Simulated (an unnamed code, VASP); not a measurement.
One calculation of AlAs, two programs

INCAR

```
SYSTEM = AlAs
ALGO = Normal ; EDIFF = 1E-6
ENCUT = 500 ; GGA = PS
GGA_COMPAT = .FALSE. ; ISIF = 2
ISMEAR = 0 ; LASPH = .TRUE.
LCHARG = .FALSE. ; LREAL = .FALSE.
LWAVE = .FALSE. ; NBANDS = 11
NELM = 120 ; PREC = Accurate
SIGMA = 0.01
```

KPOINTS

```
k-points
0
G
  9 9 9
  0 0 0
```

The input POSCAR:

```
AlAs
1.0
   -0.0230920270      2.8204720448      2.8204720448
    2.8204720448     -0.0230920270      2.8204720448
    2.8204720448      2.8204720448     -0.0230920270
Al As
1 1
Direct
   -0.0006548779     -0.0006548779     -0.0006548779
    0.2506548779      0.2506548779      0.2506548779
```

Input for the unnamed code:

```yaml
crystal:
  lattice:
    - [-0.023092027, 2.8204720448, 2.8204720448]
    - [2.8204720448, -0.023092027, 2.8204720448]
    - [2.8204720448, 2.8204720448, -0.023092027]
  atoms:
    - { symbol: Al, position: [-0.0006548779, -0.0006548779, -0.0006548779] }
    - { symbol: As, position: [0.2506548779, 0.2506548779, 0.2506548779] }
basis:
  ecutwfc: 420
kpoints:
  mp_grid: { grid: [9, 9, 9] }
  band_path:
    path:
      - [0.0, 0.0, 0.0]
      - [0.0, 0.0, 0.0]
      - [0.5, 0.5, 0.0]
      - [0.0, 0.5, 0.5]
      - [0.5, 0.5, 0.5]
      - [0.0, 0.0, 0.5]
      - [0.0061945683, 0.0061945683, 0.0061945683]
      - [-0.0061945683, -0.0061945683, -0.0061945683]
      - [0.0061945683, 0.0061945683, 0.0061945683]
      - [-0.0061945683, -0.0061945683, -0.0061945683]
    npoints: 1
hamiltonian:
  xc: pbesol
  pseudopotentials: { kind: paw }
scf:
  occupations: { method: fixed }
  n_extra_bands: 5
output:
  forces: true
  stress: true
  eigenvalues: true
```

Alike in both runs: task single point; functional PBEsol; k mesh 9 × 9 × 9; no spin polarisation.

|  | VASP | unnamed code |
| --- | --- | --- |
| version | VASP 6.6.1 | unnamed code |
| potentials or method | VASP PAW PBE potentials, release 64 (Al, As), cutoff 500 eV | scalar-relativistic, plane waves, PAW |
| occupations | gaussian, width 0.01 eV | fixed |
| valence electrons in the cell | 8 | 18 |

The unnamed code gave:

| Item | Value |
| --- | --- |
| gap on the k mesh at the Fermi level (eV) | 1.33 |
| least direct gap on the mesh (eV) | 1.87 |
| pressure (GPa) | 0.4 |
| traceless stress, the component that is largest in VASP (GPa) | 0.41 |

**Question.** What did VASP give for the same quantities?

**Answer.** gap on the k mesh at the Fermi level (eV): 1.32; least direct gap on the mesh (eV): 1.89; pressure (GPa): 0.7; traceless stress, the component that is largest in VASP (GPa): 0.42.

VASP's potentials were made for PBE, not for PBEsol. VASP's potentials hold 8 valence electrons a cell and the unnamed code's 18, so a difference there can come from the potentials and not from the codes.

Cost of the runs:

|  | unnamed code | VASP |
| --- | --- | --- |
| wall time | 2.3 s | not given |
| run on | 2 threads | 1 core |
| processor | Intel Xeon at 2.3 GHz | AMD EPYC 7R13 |
| launch command | `dft run input.yaml --threads 2 --pin off --max-ram 6144MiB --backend cpu --events-out ev --progress --plain --runs-dir out` | `mpirun -np 1 vasp_std > vasp.out` |

Each time is that of a single run on a shared host, so it is rough. A time includes anything else that the run computed. The unnamed code was a development build.
